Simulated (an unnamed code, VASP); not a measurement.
One calculation of KF, two programs

```
K F
1.0
     0.00000    2.71054    2.81218
     2.61567    0.00000    2.81218
     2.61567    2.71054    0.00000
K F
1 1
Direct
  0.00000 0.00000 0.00000
  0.50000 0.50000 0.50000
```

Change from the starting cell: normal strain along x -0.0350, normal strain along z +0.0375.

Alike in both runs: task single point; functional PBE; k mesh 8 × 8 × 8; occupations gaussian, width 0.05 eV; no spin polarisation.

```csv
,VASP,unnamed code
version,VASP 6.6.1,unnamed code
potentials or method,"VASP PAW PBE potentials, release 64 (K_sv, F)","scalar-relativistic, plane waves, PAW"
plane-wave cutoff (eV),520,520
valence electrons in the cell,16,16
```

VASP gave:

* gap on the k mesh at the Fermi level (eV): 5.87
* least direct gap on the mesh (eV): 5.87
* pressure (GPa): 0.3
* traceless stress, the component that is largest in VASP (GPa): 1.82

**Question.** What did the unnamed code give for the same quantities?

**Answer.** gap on the k mesh at the Fermi level (eV): 5.89; least direct gap on the mesh (eV): 5.89; pressure (GPa): 0.3; traceless stress, the component that is largest in VASP (GPa): 1.75.

How long it took:

|  | VASP | unnamed code |
| --- | --- | --- |
| wall time | not given | 1.7 s |
| run on | 1 core | 1 thread |
| processor | Intel Xeon 6975P-C (Granite Rapids) | Intel Xeon 6975P-C (Granite Rapids) |
| launch command | `mpirun -np 1 vasp_std > vasp.out` | `dft run input.yaml --threads 1 --pin off --max-ram 2048MiB --backend cpu --events-out ev --progress --plain --runs-dir out` |

Each run was timed once on a shared host, so it is rough. A time includes anything else that the run computed. The unnamed code was a development build.
